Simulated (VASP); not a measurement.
# Si4C3 (P6_3/m) in VASP: single point with PBE

Aim: the single point of Si4C3 with PBE.

Everything below comes from runs of VASP 6.6.1. Logs are shortened: lines on timing, memory, paths and dates and some standing lists are left out, and cuts for length are marked.

## 1. The cell of the first run

Symmetry: P6_3/m, No. 176, hexagonal system. The conventional cell has a = 8.288 Å, b = 8.288 Å, c = 3.005 Å, α = 90.00°, β = 90.00°, γ = 120.00°. Within 2.5 Å of Si (site symmetry -6) lie 3 C at 1.91 Å. Si (site symmetry m) has 3 C at 1.89 Å within 2.5 Å. C (site symmetry m) has 4 Si at 1.89 to 1.91 Å within 2.5 Å.

## 2. Single point, PBE

Input file INCAR:

```
PREC = Accurate ; ENCUT = 520
EDIFF = 1E-6 ; ISMEAR = 0
SIGMA = 0.2 ; LREAL = F
LASPH = T ; NELM = 80
ALGO = Normal ; ISIF = 2
LWAVE = F ; LCHARG = F
GGA = PE ; NBANDS = 41
```

Input file KPOINTS:

```
regular mesh
0
Gamma
  3 3 5
```

Input file POSCAR:

```
Si4C3
1.0
    8.2882996786      0.0000000000      0.0000000000
   -4.1441498393      7.1778780759      0.0000000000
    0.0000000000      0.0000000000      3.0047608885
Si C
8 6
Direct
    0.6666666667      0.3333333333      0.7500000000
    0.3403402732      0.3802111514      0.7500000000
    0.6197888486      0.9601291218      0.7500000000
    0.0398708782      0.6596597268      0.7500000000
    0.3333333333      0.6666666667      0.2500000000
    0.9601291218      0.3403402732      0.2500000000
    0.3802111514      0.0398708782      0.2500000000
    0.6596597268      0.6197888486      0.2500000000
    0.4006906621      0.1882964656      0.7500000000
    0.7876058035      0.5993093379      0.7500000000
    0.8117035344      0.2123941965      0.7500000000
    0.2123941965      0.4006906621      0.2500000000
    0.1882964656      0.7876058035      0.2500000000
    0.5993093379      0.8117035344      0.2500000000
```

Potentials or basis: VASP PAW PBE potentials, release 64 (Si, C).

Run with:

```
$ cat potpaw_PBE.64/Si/POTCAR potpaw_PBE.64/C/POTCAR > POTCAR
$ mpirun -np 1 vasp_std > vasp.out
```

OUTCAR:

```text
PREC = Accurate
   ENCUT = 520
   EDIFF = 1E-6
   ISMEAR = 0
   LREAL = F
   LASPH = T
   NELM = 80
   ISIF = 2
   GGA = PE

 ion  position               nearest neighbor table
   1  0.667  0.333  0.750-  11 1.91   9 1.91  10 1.91   6 2.83   6 2.83   7 2.83   7 2.83   8 2.83
                             8 2.83   3 2.92   4 2.92   2 2.92
   2  0.340  0.380  0.750-   9 1.89  12 1.89  12 1.89   8 2.82   8 2.82   5 2.83   5 2.83   1 2.92

   3  0.620  0.960  0.750-  11 1.89  14 1.89  14 1.89   7 2.82   7 2.82   5 2.83   5 2.83   1 2.92

   4  0.040  0.660  0.750-  10 1.89  13 1.89  13 1.89   6 2.82   6 2.82   5 2.83   5 2.83   1 2.92

   5  0.333  0.667  0.250-  13 1.91  14 1.91  12 1.91   4 2.83   4 2.83   3 2.83   3 2.83   2 2.83
                             2 2.83   7 2.92   6 2.92   8 2.92
   6  0.960  0.340  0.250-  12 1.89  11 1.89  11 1.89   4 2.82   4 2.82   1 2.83   1 2.83   5 2.92

   7  0.380  0.040  0.250-  13 1.89   9 1.89   9 1.89   3 2.82   3 2.82   1 2.83   1 2.83   5 2.92

   8  0.660  0.620  0.250-  14 1.89  10 1.89  10 1.89   2 2.82   2 2.82   1 2.83   1 2.83   5 2.92

   9  0.401  0.188  0.750-   2 1.89   7 1.89   7 1.89   1 1.91
  10  0.788  0.599  0.750-   4 1.89   8 1.89   8 1.89   1 1.91
  11  0.812  0.212  0.750-   3 1.89   6 1.89   6 1.89   1 1.91
  12  0.212  0.401  0.250-   6 1.89   2 1.89   2 1.89   5 1.91
  13  0.188  0.788  0.250-   7 1.89   4 1.89   4 1.89   5 1.91
  14  0.599  0.812  0.250-   8 1.89   3 1.89   3 1.89   5 1.91

  LATTYP: Found a hexagonal cell.
 ALAT       =     8.2882996786
 C/A-ratio  =     0.3625304351

  Lattice vectors:

 A1 = (   8.2882996786,   0.0000000000,   0.0000000000)
 A2 = (  -4.1441498393,   7.1778780759,   0.0000000000)
 A3 = (   0.0000000000,   0.0000000000,   3.0047608885)

Analysis of symmetry for initial positions (statically):
=====================================================================
 Subroutine PRICEL returns:
 Original cell was already a primitive cell.

 Routine SETGRP: Setting up the symmetry group for a
 hexagonal supercell.

 Subroutine GETGRP returns: Found 12 space group operations
 (whereof  6 operations were pure point group operations)
 out of a pool of 24 trial point group operations.

The static configuration has the point symmetry S_6 .
 The point group associated with its full space group is C_6h.

Analysis of symmetry for dynamics (positions and initial velocities):
=====================================================================
 Subroutine PRICEL returns:
 Original cell was already a primitive cell.

 Routine SETGRP: Setting up the symmetry group for a
 hexagonal supercell.

 Subroutine GETGRP returns: Found 12 space group operations
 (whereof  6 operations were pure point group operations)
 out of a pool of 24 trial point group operations.

The dynamic configuration has the point symmetry S_6 .
 The point group associated with its full space group is C_6h.

 Subroutine INISYM returns: Found 12 space group operations
 (whereof  6 operations are pure point group operations),
 and found     1 'primitive' translations

----------------------------------------------------------------------------------------

                                     Primitive cell

  volume of cell :     178.7605

  direct lattice vectors                    reciprocal lattice vectors
     8.288299679  0.000000000  0.000000000     0.120652008  0.069658469  0.000000000
    -4.144149839  7.177878076  0.000000000     0.000000000  0.139316939  0.000000000
     0.000000000  0.000000000  3.004760888     0.000000000  0.000000000  0.332805184

  length of vectors
     8.288299679  8.288299679  3.004760888     0.139316939  0.139316939  0.332805184

  position of ions in fractional coordinates (direct lattice)
     0.666666667  0.333333333  0.750000000
     0.340340273  0.380211151  0.750000000
     0.619788849  0.960129122  0.750000000
     0.039870878  0.659659727  0.750000000
     0.333333333  0.666666667  0.250000000
[... 31 lines left out ...]
Automatic generation of k-mesh.
 Grid dimensions read from file:
 generate k-points for:    3    3    5

 Generating k-lattice:

  Cartesian coordinates                     Fractional coordinates (reciprocal lattice)
     0.040217336  0.023219490  0.000000000     0.333333333  0.000000000  0.000000000
     0.000000000  0.046438980  0.000000000     0.000000000  0.333333333  0.000000000
     0.000000000  0.000000000  0.066561037     0.000000000  0.000000000  0.200000000

  Length of vectors
     0.046438980  0.046438980  0.066561037

  Shift w.r.t. Gamma in fractional coordinates (k-lattice)
     0.000000000  0.000000000  0.000000000

 Subroutine IBZKPT returns following result:
 ===========================================

 Found      9 irreducible k-points:

 Following reciprocal coordinates:
            Coordinates               Weight
  0.000000  0.000000  0.000000      1.000000
  0.333333  0.000000  0.000000      6.000000
  0.333333  0.333333  0.000000      2.000000
  0.000000  0.000000  0.200000      2.000000
  0.333333  0.000000  0.200000     12.000000
  0.333333  0.333333  0.200000      4.000000
  0.000000  0.000000  0.400000      2.000000
  0.333333  0.000000  0.400000     12.000000
  0.333333  0.333333  0.400000      4.000000
   k-points           NKPTS =      9   k-points in BZ     NKDIM =      9   number of bands    NBANDS=     41
   number of dos      NEDOS =    301   number of ions     NIONS =     14
   total plane-waves  NPLWV =  98304
   dimension x,y,z NGX =    64 NGY =   64 NGZ =   24
   dimension x,y,z NGXF=   128 NGYF=  128 NGZF=   48
   ions per type =               8   6
   NGX,Y,Z   is equivalent  to a cutoff of  12.84, 12.84, 13.28 a.u.
   NGXF,Y,Z  is equivalent  to a cutoff of  25.67, 25.67, 26.56 a.u.
 SYSTEM =  unknown system
   PREC   = accura    normal or accurate (medium, high low for compatibility)
   ISTART =      0    job   : 0-new  1-cont  2-samecut
   ICHARG =      2    charge: 1-file 2-atom 10-const
   ISPIN  =      1    spin polarized calculation?
   LNONCOLLINEAR =      F non collinear calculations
   LSORBIT =      F    spin-orbit coupling
   LASPH  =      T    aspherical Exc in radial PAW
   ENCUT  =  520.0 eV  38.22 Ry    6.18 a.u.  15.41 15.41  5.59*2*pi/ulx,y,z
   NELM   =     80;   NELMIN=  2; NELMDL= -5     # of ELM steps
   EDIFF  = 0.1E-05   stopping-criterion for ELM
   LREAL  =      F    real-space projection
   EDIFFG = 0.1E-04   stopping-criterion for IOM
   NSW    =      0    number of steps for IOM
   IBRION =     -1    ionic relax: 0-MD 1-quasi-New 2-CG
   NFREE  =      0    steps in history (QN), initial steepest desc. (CG)
   ISIF   =      2    stress and relaxation
   ISYM   =      2    0-nonsym 1-usesym 2-fastsym
   POTIM  = 0.5000    time-step for ionic-motion
   TEBEG  =    0.0;   TEEND  =   0.0 temperature during run
   PSTRESS=    0.0 pullay stress
   NELECT =      56.0000    total number of electrons
   NUPDOWN=      -1.0000    fix difference up-down
   EMIN   =  10.00;   EMAX   =-10.00  energy-range for DOS
   EFERMI =   0.00;   METHOD = LEGACY
   ISMEAR =     0;   SIGMA  =   0.20  broadening in eV -4-tet -1-fermi 0-gaus
   EFERMI_NEDOS =   21; number of points for ismear=-14 and -15
   IALGO  =     38    algorithm
   IMIX   =      4    mixing-type and parameters
     AMIX     =   0.40;   BMIX     =  1.00
     AMIX_MAG =   1.60;   BMIX_MAG =  1.00
  volume/ion in A,a.u.               =      12.77        86.17
  Fermi-wavevector in a.u.,A,eV,Ry     =   1.111852  2.101096 16.819728  1.236215
  Thomas-Fermi vector in A             =   2.248420
   LORBIT       =      0    0 simple, 1 ext, 2 COOP (PROOUT), +10 PAW based schemes
   GGA     = PE    functional components
   LHFCALC =     F    Hartree Fock is set to
   AEXX    =    0.0000 exact exchange contribution
   IVDW    =     0    specifies the selected vdW correction
   LEPSILON=     F    determine dielectric tensor
   LRPA    =     F    only Hartree local field effects (RPA)
 non-spin polarized calculation
 Gauss-broadening in eV      SIGMA  =   0.20
  energy-cutoff  :      520.00
  volume of cell :      178.76
 maximum number of plane-waves:      4848
 NGX is ok and might be reduce to    64

 number of electron      56.0000002 magnetization

 Free energy of the ion-electron system (eV)
  ---------------------------------------------------
  ext. energy  EPLUGINS =         0.00000000
  ---------------------------------------------------
  free energy    TOTEN  =       -94.20564963 eV

  energy without entropy =      -94.15705761  energy(sigma->0) =      -94.18135362

 E-fermi :   7.3930     XC(G=0): -10.3040

 val. band max:        7.3857389845   @ k =   0.3333   0.0000   0.4000
 cond. band min:       7.4202386673   @ k =   0.0000   0.0000   0.0000
 fundamental gap:      0.0344996828
 Fermi energy:         7.3930327361

 k-point     1 :       0.0000    0.0000    0.0000
  band No.  band energies     occupation
      1      -8.5712      2.00000
      2      -6.9355      2.00000
      3      -6.5788      2.00000
      4      -6.5788      2.00000
      5      -6.3576      2.00000
      6      -6.3576      2.00000
[... 376 lines left out ...]
     39      12.1405      0.00000
     40      12.7363      0.00000
 [bands above 40 left out]

------------------------ aborting loop because EDIFF is reached ----------------------------------------

  FORCE on cell =-STRESS in cart. coord.  units (eV):
  Direction    XX          YY          ZZ          XY          YZ          ZX
  --------------------------------------------------------------------------------------
  -------------------------------------------------------------------------------------
  Total       -0.5731687     -0.5731687     -0.8238302      0.0000003     -0.0000000      0.0000000
  in kB       -5.1371426     -5.1371426     -7.3837476      0.0000027     -0.0000000      0.0000000
  external PRESSURE =      -5.8860110 kB  Pullay stress =       0.0000000 kB

 VOLUME and BASIS-vectors are now :
 -----------------------------------------------------------------------------
  energy-cutoff  :      520.00
  volume of cell :      178.76
      direct lattice vectors                 reciprocal lattice vectors
     8.288299679  0.000000000  0.000000000     0.120652008  0.069658469  0.000000000
    -4.144149839  7.177878076  0.000000000     0.000000000  0.139316939  0.000000000
     0.000000000  0.000000000  3.004760888     0.000000000  0.000000000  0.332805184

 POSITION                                       TOTAL-FORCE (eV/Angst)
 -----------------------------------------------------------------------------------
      4.14415      2.39263      2.25357        -0.000000     -0.000000     -0.000000
      1.24519      2.72911      2.25357         0.012851      0.004022     -0.000000
      1.15808      6.89169      2.25357        -0.009909      0.009118      0.000000
     -2.40327      4.73496      2.25357        -0.002942     -0.013141      0.000000
     -0.00000      4.78525      0.75119        -0.000000     -0.000000      0.000000
      6.54742      2.44292      0.75119         0.002942      0.013141     -0.000000
      2.98607      0.28619      0.75119         0.009909     -0.009118     -0.000000
      2.89896      4.44877      0.75119        -0.012851     -0.004022      0.000000
      2.54072      1.35157      2.25357        -0.018404     -0.009676     -0.000000
      4.04429      4.30177      2.25357         0.000823      0.020776     -0.000000
      5.84745      1.52454      2.25357         0.017581     -0.011101      0.000000
      0.09986      2.87611      0.75119        -0.000823     -0.020776      0.000000
     -1.70330      5.65334      0.75119        -0.017581      0.011101      0.000000
      1.60343      5.82631      0.75119         0.018404      0.009676      0.000000
 -----------------------------------------------------------------------------------
    total drift:                               -0.000000      0.000000     -0.000000

  FREE ENERGIE OF THE ION-ELECTRON SYSTEM (eV)
  ---------------------------------------------------
  free  energy   TOTEN  =       -94.2056496267 eV

  energy  without entropy=      -94.1570576134  energy(sigma->0) =      -94.18135362
```

It took 81 s on 1 thread of Intel Xeon Platinum 8259CL at 2.50GHz (Skylake/Cascade Lake), shared host; peak memory 0.3 GiB.

What came out:

```
Free energy            : -94.2056 eV
Pressure               : -0.6 GPa
Largest force          : 0.021 eV/Å
Band gap on the k mesh : zero (bands 28 and 29 overlap by 2.11 eV)
```

Forces on the atoms (eV/Å):
```
Si   0.000  0.000  0.000
Si   0.013  0.004  0.000
Si  -0.010  0.009  0.000
Si  -0.003 -0.013  0.000
Si   0.000  0.000  0.000
Si   0.003  0.013  0.000
Si   0.010 -0.009  0.000
Si  -0.013 -0.004  0.000
C   -0.018 -0.010  0.000
C    0.001  0.021  0.000
C    0.018 -0.011  0.000
C   -0.001 -0.021  0.000
C   -0.018  0.011  0.000
C    0.018  0.010  0.000
```

Levels at points of the mesh, in eV from the Fermi level:
| k point | band 25 | band 26 | band 27 | band 28 | band 29 | band 30 |
| --- | --- | --- | --- | --- | --- | --- |
| (0.00, 0.00, 0.00) | -1.84 | 0.03 | 0.03 | 0.50 | 1.69 | 2.69 |

Caveat: the k points lie up to 0.42 Å⁻¹ apart, too coarse for converged energies and pressures of a metal.

The gap in the log of VASP goes by the Fermi energy; the results here count the filled bands.